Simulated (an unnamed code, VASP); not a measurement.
## ZnSe: VASP beside the unnamed code

Contents of INCAR:

```
  PREC = Accurate
  ENCUT = 450
  EDIFF = 1E-7
  ISMEAR = 0
  SIGMA = 0.02
  LREAL = F
  LASPH = T
  NELM = 120
  ALGO = Normal
  ISIF = 2
  LWAVE = F
  LCHARG = F
  GGA = PS
  IBRION = 2
  NSW = 60
  EDIFFG = -0.002
  GGA_COMPAT = F
  NELMIN = 4
```

File KPOINTS:

```
Automatic mesh
0
Gamma
  8 8 8
```

File POSCAR:

```
ZnSe
1.0
   -0.0243380745      2.8205311128      2.8448691873
    2.8205311128     -0.0243380745      2.8448691873
    2.7961930383      2.7961930383      0.0000000000
Zn Se
1 1
Direct
   -0.0014266097     -0.0014266097      0.0014266097
    0.2514266097      0.2514266097      0.2485733903
```

Input for the unnamed code:

```yaml
crystal:
  lattice:
    - [-0.0243380745, 2.8205311128, 2.8448691873]
    - [2.8205311128, -0.0243380745, 2.8448691873]
    - [2.7961930383, 2.7961930383, 0.0]
  atoms:
    - { symbol: Zn, position: [-0.0014266097, -0.0014266097, 0.0014266097] }
    - { symbol: Se, position: [0.2514266097, 0.2514266097, 0.2485733903] }
basis:
  ecutwfc: 420
kpoints:
  mp_grid: { grid: [8, 8, 8] }
hamiltonian:
  xc: pbesol
  pseudopotentials: { kind: paw, paw: { folder: soft_1 } }
scf:
  occupations: { method: gaussian, width: 0.02 }
output:
  forces: true
  stress: true
  eigenvalues: true
relax:
  adjacent_minimum: "off"
  f_tol: 0.002
  max_steps: 40
```

Change from the starting cell: strained cell.

Alike in both runs: task relaxation of the atoms; functional PBEsol; k mesh 8 × 8 × 8; occupations gaussian, width 0.02 eV; no spin polarisation.

```csv
,VASP,unnamed code
version,VASP 6.6.1,unnamed code
potentials or method,"VASP PAW PBE potentials, release 64 (Zn, Se)","scalar-relativistic, plane waves, PAW"
plane-wave cutoff (eV),450,420
valence electrons in the cell,18,28
```

VASP gave:

| Quantity | Value |
| --- | --- |
| gap on the k mesh at the Fermi level, each at its own relaxed structure (eV) | 1.13 |

Q: What did the unnamed code give for the same quantities?

A: gap on the k mesh at the Fermi level, each at its own relaxed structure (eV): 1.12.

VASP's potentials were made for PBE, not for PBEsol, and the unnamed code warns of the same on its side. VASP's potentials hold 18 valence electrons a cell and the unnamed code's 28, so a difference there can come from the potentials and not from the codes. The unnamed code's warnings: stress scf threshold loose.

How long it took:

- unnamed code: 5.2 s of wall time on 4 threads of an AMD EPYC 7R43 (Zen 3), started by `dft run input.yaml --threads 4 --pin off --max-ram 10240MiB --backend cpu --events-out ev --progress --plain --runs-dir out`.

Each time is that of a single run on a host shared with other jobs, which can slow it. The unnamed code's time covers its whole relaxation, of 2 steps. The unnamed code was a development build. These times show the scale of the cost.
